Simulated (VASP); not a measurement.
# BaCu3 in VASP: notebook

Runs on BaCu3. Level: PBEsol. Tasks: single point.

Program: VASP 6.6.1. These are calculated values, not measurements. Logs are shortened: lines on timing, memory, paths and dates and some standing lists are left out, and cuts for length are marked.

## (1) The cell of the first run

It takes space group Pm-3m (No. 221, cubic). Conventional cell: a = 4.338 Å, b = 4.338 Å, c = 4.338 Å, α = 90.00°, β = 90.00°, γ = 90.00°. Ba (site symmetry m-3m) has 12 Cu at 3.07 Å within 4.0 Å. Cu (site symmetry 4/mmm) has 4 Ba at 3.07 Å and 8 Cu at 3.07 Å within 4.0 Å.

## (2) Single point, PBEsol (20.40 Å³/atom)

File INCAR:

```
SYSTEM = BaCu3
PREC     = Accurate       ! precision mode
ENCUT    = 820            ! plane-wave cutoff, eV
EDIFF    = 1E-6           ! SCF threshold, eV
ISMEAR   = 0              ! smearing method
SIGMA    = 0.05           ! smearing width, eV
LREAL    = .False.        ! projectors in reciprocal space
LASPH    = .True.         ! aspherical terms in the spheres
NELM     = 120            ! most SCF steps
ALGO     = Normal         ! electronic algorithm
ISIF     = 2              ! what is computed and relaxed
LWAVE    = .False.        ! write WAVECAR
LCHARG   = .False.        ! write CHGCAR
GGA      = PS             ! functional
NBANDS   = 42             ! bands
GGA_COMPAT= .False.
```

File KPOINTS:

```
regular mesh
0
Gamma
  8 8 8
  0 0 0
```

File POSCAR:

```
BaCu3
1.0
    4.3375357799      0.0000000000      0.0000000000
    0.0000000000      4.3375357799      0.0000000000
    0.0000000000      0.0000000000      4.3375357799
Ba Cu
1 3
Direct
    0.0000000000      0.0000000000      0.0000000000
    0.0000000000      0.5000000000      0.5000000000
    0.5000000000      0.5000000000      0.0000000000
    0.5000000000      0.0000000000      0.5000000000
```

Potentials or basis: VASP PAW PBE potentials, release 64 (Ba_sv, Cu_sv_GW).

Run with:

```console
> cat potpaw_PBE.64/Ba_sv/POTCAR potpaw_PBE.64/Cu_sv_GW/POTCAR > POTCAR
> mpirun -np 1 vasp_std > vasp.out
```

OUTCAR:

```text
SYSTEM = BaCu3
   PREC = Accurate
   ENCUT = 820
   EDIFF = 1E-6
   ISMEAR = 0
   LREAL = .False.
   LASPH = .True.
   NELM = 120
   ISIF = 2
   GGA = PS

 ion  position               nearest neighbor table
   1  0.000  0.000  0.000-   2 3.07   3 3.07   4 3.07   2 3.07   4 3.07   2 3.07   3 3.07   2 3.07
                             3 3.07   4 3.07   4 3.07   3 3.07
   2  0.000  0.500  0.500-   1 3.07   1 3.07   1 3.07   1 3.07
   3  0.500  0.500  0.000-   1 3.07   1 3.07   1 3.07   1 3.07
   4  0.500  0.000  0.500-   1 3.07   1 3.07   1 3.07   1 3.07

  LATTYP: Found a simple cubic cell.
 ALAT       =     4.3375357799

  Lattice vectors:

 A1 = (   4.3375357799,   0.0000000000,   0.0000000000)
 A2 = (   0.0000000000,   4.3375357799,   0.0000000000)
 A3 = (   0.0000000000,   0.0000000000,   4.3375357799)

Analysis of symmetry for initial positions (statically):
=====================================================================
 Subroutine PRICEL returns:
 Original cell was already a primitive cell.

 Routine SETGRP: Setting up the symmetry group for a
 simple cubic supercell.

 Subroutine GETGRP returns: Found 48 space group operations
 (whereof 48 operations were pure point group operations)
 out of a pool of 48 trial point group operations.

The static configuration has the point symmetry O_h .

Analysis of symmetry for dynamics (positions and initial velocities):
=====================================================================
 Subroutine PRICEL returns:
 Original cell was already a primitive cell.

 Routine SETGRP: Setting up the symmetry group for a
 simple cubic supercell.

 Subroutine GETGRP returns: Found 48 space group operations
 (whereof 48 operations were pure point group operations)
 out of a pool of 48 trial point group operations.

The dynamic configuration has the point symmetry O_h .

 Subroutine INISYM returns: Found 48 space group operations
 (whereof 48 operations are pure point group operations),
 and found     1 'primitive' translations

----------------------------------------------------------------------------------------

                                     Primitive cell

  volume of cell :      81.6073

  direct lattice vectors                    reciprocal lattice vectors
     4.337535780  0.000000000  0.000000000     0.230545649  0.000000000  0.000000000
     0.000000000  4.337535780  0.000000000     0.000000000  0.230545649  0.000000000
     0.000000000  0.000000000  4.337535780     0.000000000  0.000000000  0.230545649

  length of vectors
     4.337535780  4.337535780  4.337535780     0.230545649  0.230545649  0.230545649

  position of ions in fractional coordinates (direct lattice)
     0.000000000  0.000000000  0.000000000
     0.000000000  0.500000000  0.500000000
     0.500000000  0.500000000  0.000000000
     0.500000000  0.000000000  0.500000000

  ion indices of the primitive-cell ions
   primitive index   ion index
                 1           1
                 2           2
                 3           3
                 4           4

----------------------------------------------------------------------------------------

 KPOINTS: regular mesh

Automatic generation of k-mesh.
 Grid dimensions read from file:
 generate k-points for:    8    8    8

 Generating k-lattice:

  Cartesian coordinates                     Fractional coordinates (reciprocal lattice)
     0.028818206  0.000000000  0.000000000     0.125000000  0.000000000  0.000000000
     0.000000000  0.028818206  0.000000000     0.000000000  0.125000000  0.000000000
     0.000000000  0.000000000  0.028818206     0.000000000  0.000000000  0.125000000

  Length of vectors
     0.028818206  0.028818206  0.028818206

  Shift w.r.t. Gamma in fractional coordinates (k-lattice)
     0.000000000  0.000000000  0.000000000

 Subroutine IBZKPT returns following result:
 ===========================================

 Found     35 irreducible k-points:

 Following reciprocal coordinates:
            Coordinates               Weight
  0.000000  0.000000  0.000000      1.000000
  0.125000  0.000000  0.000000      6.000000
  0.250000  0.000000  0.000000      6.000000
  0.375000  0.000000  0.000000      6.000000
  0.500000  0.000000  0.000000      3.000000
  0.125000  0.125000  0.000000     12.000000
[... 16 lines left out ...]
  0.375000  0.375000  0.125000     24.000000
  0.500000  0.375000  0.125000     24.000000
 [... further k-points ...]
   k-points           NKPTS =     35   k-points in BZ     NKDIM =     35   number of bands    NBANDS=     42
   number of dos      NEDOS =    301   number of ions     NIONS =      4
   total plane-waves  NPLWV =  74088
   dimension x,y,z NGX =    42 NGY =   42 NGZ =   42
   dimension x,y,z NGXF=    84 NGYF=   84 NGZF=   84
   ions per type =               1   3
   NGX,Y,Z   is equivalent  to a cutoff of  16.10, 16.10, 16.10 a.u.
   NGXF,Y,Z  is equivalent  to a cutoff of  32.19, 32.19, 32.19 a.u.
 SYSTEM =  BaCu3
   PREC   = accura    normal or accurate (medium, high low for compatibility)
   ISTART =      0    job   : 0-new  1-cont  2-samecut
   ICHARG =      2    charge: 1-file 2-atom 10-const
   ISPIN  =      1    spin polarized calculation?
   LNONCOLLINEAR =      F non collinear calculations
   LSORBIT =      F    spin-orbit coupling
   LASPH  =      T    aspherical Exc in radial PAW
   ENCUT  =  820.0 eV  60.27 Ry    7.76 a.u.  10.13 10.13 10.13*2*pi/ulx,y,z
   NELM   =    120;   NELMIN=  2; NELMDL= -5     # of ELM steps
   EDIFF  = 0.1E-05   stopping-criterion for ELM
   LREAL  =      F    real-space projection
   EDIFFG = 0.1E-04   stopping-criterion for IOM
   NSW    =      0    number of steps for IOM
   IBRION =     -1    ionic relax: 0-MD 1-quasi-New 2-CG
   NFREE  =      0    steps in history (QN), initial steepest desc. (CG)
   ISIF   =      2    stress and relaxation
   ISYM   =      2    0-nonsym 1-usesym 2-fastsym
   POTIM  = 0.5000    time-step for ionic-motion
   TEBEG  =    0.0;   TEEND  =   0.0 temperature during run
   PSTRESS=    0.0 pullay stress
   NELECT =      67.0000    total number of electrons
   NUPDOWN=      -1.0000    fix difference up-down
   EMIN   =  10.00;   EMAX   =-10.00  energy-range for DOS
   EFERMI =   0.00;   METHOD = LEGACY
   ISMEAR =     0;   SIGMA  =   0.05  broadening in eV -4-tet -1-fermi 0-gaus
   EFERMI_NEDOS =   21; number of points for ismear=-14 and -15
   IALGO  =     38    algorithm
   IMIX   =      4    mixing-type and parameters
     AMIX     =   0.40;   BMIX     =  1.00
     AMIX_MAG =   1.60;   BMIX_MAG =  1.00
  volume/ion in A,a.u.               =      20.40       137.68
  Fermi-wavevector in a.u.,A,eV,Ry     =   1.532934  2.896825 31.972135  2.349886
  Thomas-Fermi vector in A             =   2.640071
   LORBIT       =      0    0 simple, 1 ext, 2 COOP (PROOUT), +10 PAW based schemes
   GGA     = PS    functional components
   LHFCALC =     F    Hartree Fock is set to
   AEXX    =    0.0000 exact exchange contribution
   IVDW    =     0    specifies the selected vdW correction
   LEPSILON=     F    determine dielectric tensor
   LRPA    =     F    only Hartree local field effects (RPA)
 non-spin polarized calculation
 Gauss-broadening in eV      SIGMA  =   0.05
  energy-cutoff  :      820.00
  volume of cell :       81.61
 maximum number of plane-waves:      4388
 NGX is ok and might be reduce to    42
   NGX = 21   NGY = 21   NGZ = 21

 number of electron      67.0000050 magnetization

 Free energy of the ion-electron system (eV)
  ---------------------------------------------------
  ext. energy  EPLUGINS =         0.00000000
  ---------------------------------------------------
  free energy    TOTEN  =       -12.73188228 eV

  energy without entropy =      -12.72778073  energy(sigma->0) =      -12.72983150

 E-fermi :   4.1227     XC(G=0): -10.9199

 val. band max:        4.0827425332   @ k =   0.2500   0.2500   0.2500
 cond. band min:       4.1317249729   @ k =   0.3750   0.2500   0.1250
 fundamental gap:      0.0489824398
 Fermi energy:         4.1227489303

 k-point     1 :       0.0000    0.0000    0.0000
  band No.  band energies     occupation
      1    -107.8022      2.00000
      2    -107.8018      2.00000
      3    -107.8018      2.00000
      4     -65.3996      2.00000
      5     -65.3996      2.00000
      6     -65.3996      2.00000
[... 34 lines left out ...]
     41      11.2137      0.00000
     42      11.3116      0.00000

 k-point     2 :       0.1250    0.0000    0.0000
  band No.  band energies     occupation
      1    -107.8023      2.00000
      2    -107.8017      2.00000
      3    -107.8017      2.00000
      4     -65.3996      2.00000
      5     -65.3996      2.00000
      6     -65.3995      2.00000
[... 34 lines left out ...]
     41      10.0042      0.00000
     42      12.0281      0.00000

 k-point     3 :       0.2500    0.0000    0.0000
  band No.  band energies     occupation
      1    -107.8022      2.00000
      2    -107.8018      2.00000
      3    -107.8017      2.00000
      4     -65.3995      2.00000
      5     -65.3994      2.00000
      6     -65.3994      2.00000
[... 34 lines left out ...]
     41       9.5291      0.00000
     42      12.7788      0.00000

 k-point     4 :       0.3750    0.0000    0.0000
  band No.  band energies     occupation
      1    -107.8020      2.00000
      2    -107.8018      2.00000
      3    -107.8016      2.00000
      4     -65.3994      2.00000
      5     -65.3991      2.00000
      6     -65.3991      2.00000
[... 844 lines left out ...]
     41       9.9893      0.00000
     42      12.3449      0.00000

 k-point    23 :       0.3750    0.3750    0.1250
  band No.  band energies     occupation
      1    -107.8020      2.00000
      2    -107.8018      2.00000
      3    -107.8018      2.00000
      4     -65.4017      2.00000
      5     -65.4002      2.00000
      6     -65.4001      2.00000
[... 34 lines left out ...]
     41      11.8198      0.00000
     42      11.9162      0.00000

 k-point    24 :       0.5000    0.3750    0.1250
  band No.  band energies     occupation
      1    -107.8020      2.00000
      2    -107.8019      2.00000
      3    -107.8018      2.00000
      4     -65.4019      2.00000
      5     -65.4003      2.00000
      6     -65.4001      2.00000
[... 34 lines left out ...]
     41      10.8560      0.00000
     42      11.7800      0.00000

 [... further k-points ...]

------------------------ aborting loop because EDIFF is reached ----------------------------------------

  FORCE on cell =-STRESS in cart. coord.  units (eV):
  Direction    XX          YY          ZZ          XY          YZ          ZX
  --------------------------------------------------------------------------------------
  -------------------------------------------------------------------------------------
  Total       -0.1642158     -0.1642158     -0.1642158      0.0000000     -0.0000000      0.0000000
  in kB       -3.2240101     -3.2240101     -3.2240101      0.0000000     -0.0000000      0.0000000
  external PRESSURE =      -3.2240101 kB  Pullay stress =       0.0000000 kB

 VOLUME and BASIS-vectors are now :
 -----------------------------------------------------------------------------
  energy-cutoff  :      820.00
  volume of cell :       81.61
      direct lattice vectors                 reciprocal lattice vectors
     4.337535780  0.000000000  0.000000000     0.230545649  0.000000000  0.000000000
     0.000000000  4.337535780  0.000000000     0.000000000  0.230545649  0.000000000
     0.000000000  0.000000000  4.337535780     0.000000000  0.000000000  0.230545649

 POSITION                                       TOTAL-FORCE (eV/Angst)
 -----------------------------------------------------------------------------------
      0.00000      0.00000      0.00000         0.000000      0.000000      0.000000
      0.00000      2.16877      2.16877         0.000000      0.000000      0.000000
      2.16877      2.16877      0.00000         0.000000      0.000000      0.000000
      2.16877      0.00000      2.16877         0.000000      0.000000      0.000000
 -----------------------------------------------------------------------------------
    total drift:                                0.000000     -0.000000     -0.000000

  FREE ENERGIE OF THE ION-ELECTRON SYSTEM (eV)
  ---------------------------------------------------
  free  energy   TOTEN  =       -12.7318822813 eV

  energy  without entropy=      -12.7277807263  energy(sigma->0) =      -12.72983150
```

Wall time 3.6 min (1 thread of Intel Xeon Platinum 8488C (Sapphire Rapids), shared host); peak memory 0.42 GiB.

Results:

```
Free energy            : -12.7319 eV
Pressure               : -0.3 GPa
Band gap on the k mesh : zero (an odd number of electrons rules out a gap without spin polarisation)
```

Caveat: the PAW data sets were made with another functional, which shifts forces and pressure a little; spin-orbit coupling is left out, which moves the levels of the heavy elements.

(Part 1 of 2 ends here.)

The gap in the log of VASP goes by the Fermi energy; the results here count the filled bands.